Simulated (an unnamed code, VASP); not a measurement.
# CsTl2 in VASP and in the unnamed code

The input INCAR:

```
SYSTEM = CsTl2
ALGO = Fast
EDIFF = 1E-7
EDIFFG = -0.04
ENCUT = 600
GGA = PE
IBRION = 2
ISIF = 3
ISMEAR = 0
LASPH = .TRUE.
LCHARG = .FALSE.
LREAL = .FALSE.
LWAVE = .FALSE.
NELM = 80
NSW = 90
PREC = Accurate
SIGMA = 0.1
```

Contents of KPOINTS:

```
k-points
0
G
  4 4 4
  0 0 0
```

POSCAR

```
CsTl2
1.0
    6.9937506263      0.0000000000      0.0000000000
    0.0000000000      6.9937506263      0.0000000000
    0.0000000000      0.0000000000      4.5046817813
Cs Tl
2 4
Direct
    0.0000000000      0.0000000000      0.0000000000
    0.5000000000      0.5000000000      0.5000000000
    0.3060000000      0.3060000000      0.0000000000
    0.1940000000      0.8060000000      0.5000000000
    0.6940000000      0.6940000000      0.0000000000
    0.8060000000      0.1940000000      0.5000000000
```

Input for the unnamed code:

```yaml
crystal:
  lattice:
    - [6.9937506263, 0.0, 0.0]
    - [0.0, 6.9937506263, 0.0]
    - [0.0, 0.0, 4.5046817813]
  atoms:
    - { symbol: Cs, position: [0.0, 0.0, 0.0] }
    - { symbol: Cs, position: [0.5, 0.5, 0.5] }
    - { symbol: Tl, position: [0.306, 0.306, 0.0] }
    - { symbol: Tl, position: [0.194, 0.806, 0.5] }
    - { symbol: Tl, position: [0.694, 0.694, 0.0] }
    - { symbol: Tl, position: [0.806, 0.194, 0.5] }
basis:
  ecutwfc: 420
kpoints:
  mp_grid: { grid: [4, 4, 4] }
hamiltonian:
  xc: pbe
scf:
  occupations: { method: gaussian, width: 0.1 }
  lower_state_search: "off"
output:
  forces: true
  stress: true
  eigenvalues: true
relax:
  adjacent_minimum: "off"
  f_tol: 0.04
  max_steps: 70
  cell: { stress_tol: 0.4 }
```

Alike in both runs: task relaxation of cell and atoms; functional PBE; k mesh 4 × 4 × 4; occupations gaussian, width 0.1 eV; no spin polarisation.

```csv
,VASP,unnamed code
version,VASP 6.6.1,unnamed code
potentials or method,"VASP PAW PBE potentials, release 64 (Cs_sv, Tl_d), cutoff 600 eV","scalar-relativistic, plane waves, PAW"
valence electrons in the cell,70,70
```

VASP gave:

```
gap on the k mesh at the Fermi level, each at its own relaxed structure (eV) : none
relaxed volume (Å³/atom)                                                     : 63.92
relaxed cell length with the largest relative difference (Å)                 : 7.196
```

Q: What did the unnamed code give for the same quantities?

A: gap on the k mesh at the Fermi level, each at its own relaxed structure (eV): none; relaxed volume (Å³/atom): 62.78; relaxed cell length with the largest relative difference (Å): 6.976.

A gap of «none» marks a metal or a gap that the smearing closes.

Neither program's run includes spin-orbit coupling. Noted on VASP's run: the volume moved by over 15 %.

How long it took:

|  | VASP | unnamed code |
| --- | --- | --- |
| wall time | not given | 240 s |
| run on | 1 core | 1 thread |
| processor | Intel Xeon 6975P-C (Granite Rapids) | Arm Neoverse V1 |
| launch command | `mpirun -np 1 vasp_std > vasp.out` | `dft run input.yaml --threads 1 --pin off --max-ram 2560MiB --backend cpu --events-out ev --progress --plain --runs-dir out` |

Each time is that of a single run on a shared host, so it is rough. The unnamed code's time covers its whole relaxation, of 17 steps. The unnamed code was a development build. These times show the scale of the cost.
